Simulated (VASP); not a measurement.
Here is a VASP 6.6.1 calculation.

File INCAR:

```
PREC = Accurate
ENCUT = 600
EDIFF = 1E-6
ISMEAR = -5
SIGMA = 0.05
LREAL = False
LASPH = True
NELM = 120
ALGO = Normal
ISIF = 2
LWAVE = False
LCHARG = True
LELF = True
LVHAR = True
NBANDS = 26
GGA_COMPAT = False
```

The input KPOINTS:

```
regular mesh
0
Gamma
  10 6 6
```

POSCAR

```
SiC
1.0
   -3.0561890844      0.0000000000      0.0000000000
    0.0000000000      0.0000000000     -5.0161734138
    0.0000000000     -5.2934747717      0.0000000000
Si C
4 4
Direct
    0.5369741521      0.9953958738      0.1666666667
    0.0031114681      0.9953958738      0.6666666667
   -0.0031114681      0.4953958738      0.3333333333
    0.4630258479      0.4953958738      0.8333333333
    0.4969337239      0.6196041262      0.1666666667
   -0.0336381470      0.6196041262      0.6666666667
    0.0336381470      0.1196041262      0.3333333333
    0.5030662761      0.1196041262      0.8333333333
```

Potentials or basis: VASP PAW LDA potentials, release 64 (Si, C).

Run with:

```console
$ cat potpaw_LDA.64/Si/POTCAR potpaw_LDA.64/C/POTCAR > POTCAR
$ mpirun -np 1 vasp_std > vasp.out
```

Problem. Estimate the band gap on the k mesh.

Solution. 2.02 eV.

Problem. Predict the largest force.

Solution. 0.778 eV/Å.

Forces in eV/Å, atoms in the order of the input:
```
Si   0.777  0.039  0.013
Si   0.063  0.027  0.019
Si  -0.063 -0.027  0.019
Si  -0.777 -0.039  0.013
C   -0.028  0.019 -0.014
C   -0.304  0.032 -0.018
C    0.304 -0.032 -0.018
C    0.028 -0.019 -0.014
```

A k mesh can miss the band edges. A hybrid or GW would open this gap; LDA tends to underestimate it.

Run time: the LDA single point behind this (8 atoms in its input) took 4.3 min on one MPI rank of virtual AMD Turin. The host was shared with other jobs, which can slow a run.
